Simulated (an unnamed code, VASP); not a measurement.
## Mg2Ga2O3 in VASP and in the unnamed code

The input INCAR:

```
PREC = Accurate ; ENCUT = 600
EDIFF = 1E-6 ; ISMEAR = 0
SIGMA = 0.1 ; LREAL = F
LASPH = T ; NELM = 80
ALGO = Normal ; ISIF = 3
LWAVE = F ; LCHARG = F
GGA = PE ; IBRION = 2
NSW = 100 ; EDIFFG = -0.01
```

Contents of KPOINTS:

```
Automatic mesh
0
Gamma
  6 6 10
```

Contents of POSCAR:

```
Mg2Ga2O3
1.0
    3.0544641993     -4.8142252390      0.0000000000
    3.0544641993      4.8142252390      0.0000000000
    0.0000000000      0.0000000000      2.9379637788
Mg Ga O
2 2 3
Direct
    0.7232328317      0.2767671683      0.5000000000
    0.2767671683      0.7232328317      0.5000000000
    0.7809996583      0.7809996583      0.0000000000
    0.2190003417      0.2190003417      0.0000000000
    0.0000000000      0.5000000000      0.0000000000
    0.5000000000      0.0000000000      0.0000000000
    0.5000000000      0.5000000000      0.5000000000
```

Input for the unnamed code:

```yaml
crystal:
  lattice:
    - [3.0544641993, -4.814225239, 0.0]
    - [3.0544641993, 4.814225239, 0.0]
    - [0.0, 0.0, 2.9379637788]
  atoms:
    - { symbol: Mg, position: [0.7232328317, 0.2767671683, 0.5] }
    - { symbol: Mg, position: [0.2767671683, 0.7232328317, 0.5] }
    - { symbol: Ga, position: [0.7809996583, 0.7809996583, 0.0] }
    - { symbol: Ga, position: [0.2190003417, 0.2190003417, 0.0] }
    - { symbol: O, position: [0.0, 0.5, 0.0] }
    - { symbol: O, position: [0.5, 0.0, 0.0] }
    - { symbol: O, position: [0.5, 0.5, 0.5] }
basis:
  ecutwfc: 420
kpoints:
  mp_grid: { grid: [6, 6, 10] }
hamiltonian:
  xc: pbe
scf:
  occupations: { method: gaussian, width: 0.1 }
output:
  forces: true
  stress: true
  eigenvalues: true
relax:
  adjacent_minimum: "off"
  f_tol: 0.01
  max_steps: 80
  cell: { stress_tol: 0.05 }
```

Change from the starting cell: elements ordered on the sites of the KF type, Mg/Ga on K and O/vacancy on F (Cmmm, No. 65).

Alike in both runs: task relaxation of cell and atoms; functional PBE; k mesh 6 × 6 × 10; occupations gaussian, width 0.1 eV; no spin polarisation.

```csv
,VASP,unnamed code
version,VASP 6.6.1,unnamed code
potentials or method,"VASP PAW PBE potentials, release 64 (Mg, Ga_d, O)","scalar-relativistic, plane waves, PAW"
plane-wave cutoff (eV),600,420
valence electrons in the cell,48,64
```

|  | VASP | unnamed code | unnamed code less VASP |
| --- | --- | --- | --- |
| gap on the k mesh at the Fermi level, each at its own relaxed structure (eV) | none | none | - |
| relaxed volume (Å³/atom) | 12.15 | 12.19 | +0.040 |
| relaxed length of the cell vector where the two differ most in proportion (Å) | 5.651 | 5.658 | +0.0074 |

A gap of «none» marks a metal or a gap that the smearing closes. VASP's potentials hold 48 valence electrons a cell and the unnamed code's 64, so a difference there can come from the potentials and not from the codes.

Cost of the runs:

|  | VASP | unnamed code |
| --- | --- | --- |
| wall time | not given | 61 s |
| run on | 1 core | 1 thread |
| processor | Intel Xeon Platinum 8488C (Sapphire Rapids) | Intel Xeon 6975P-C (Granite Rapids) |
| launch command | `mpirun -np 1 vasp_std > vasp.out` | `dft run input.yaml --threads 1 --pin off --max-ram 2560MiB --backend cpu --events-out ev --progress --plain --runs-dir out` |

Each run was timed once on a host shared with other jobs, which can slow it. The unnamed code's time covers its whole relaxation, of 8 steps. The unnamed code was a development build. These times show the scale of the cost.
